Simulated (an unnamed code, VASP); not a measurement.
Hf3N2: VASP beside the unnamed code

```xyz
5
Lattice="1.5967 0.9218 7.7077 -1.5967 0.9218 7.7077 0.0000 -1.8437 7.7077" Properties=species:S:1:pos:R:3 pbc="T T T"
Hf    0.0000    0.0000   18.0124
Hf    0.0000    0.0000    5.1107
Hf    0.0000    0.0000    0.0000
N     0.0000    0.0000   14.1312
N     0.0000    0.0000    8.9919
```

Alike in both runs: functional PBEsol; k mesh 12 × 12 × 12; occupations gaussian, width 0.1 eV; no spin polarisation.

The unnamed code relaxed the structure, and its values are those at the end. VASP's run is a single point on that final structure, the one shown.

|  | VASP | unnamed code |
| --- | --- | --- |
| version | VASP 6.6.1 | unnamed code |
| potentials or method | VASP PAW PBE potentials, release 64 (Hf_pv, N) | scalar-relativistic, plane waves, PAW |
| plane-wave cutoff (eV) | 520 | 420 |
| valence electrons in the cell | 40 | 88 |

|  | VASP | unnamed code | unnamed code less VASP |
| --- | --- | --- | --- |
| gap on the k mesh at the Fermi level (eV) | none | none | - |
| pressure (GPa) | -1.4 | 0.0 | +1.39 |
| rms of the force components (eV/Å) | 0.029 | 0.000 | -0.0292 |

VASP's potentials were made for PBE, not for PBEsol. A gap of «none» marks a metal or a gap that the smearing closes. With one functional, cell and mesh, what is left measures potentials, basis and numerics. VASP's potentials hold 40 valence electrons a cell and the unnamed code's 88, so a difference there can come from the potentials and not from the codes.

Neither program's run includes spin-orbit coupling.

Cost of the runs:

- unnamed code: 6.6 min of wall time on 1 thread of an Intel Xeon Platinum 8259CL (Skylake/Cascade Lake), started by `dft run input.yaml --threads 1 --pin off --max-ram 2560MiB --backend cpu --events-out ev --progress --plain --runs-dir out`.

Each run was timed once on a host shared with other jobs, which can slow it. The unnamed code's time covers its whole relaxation, of 9 steps. The unnamed code was a development build.
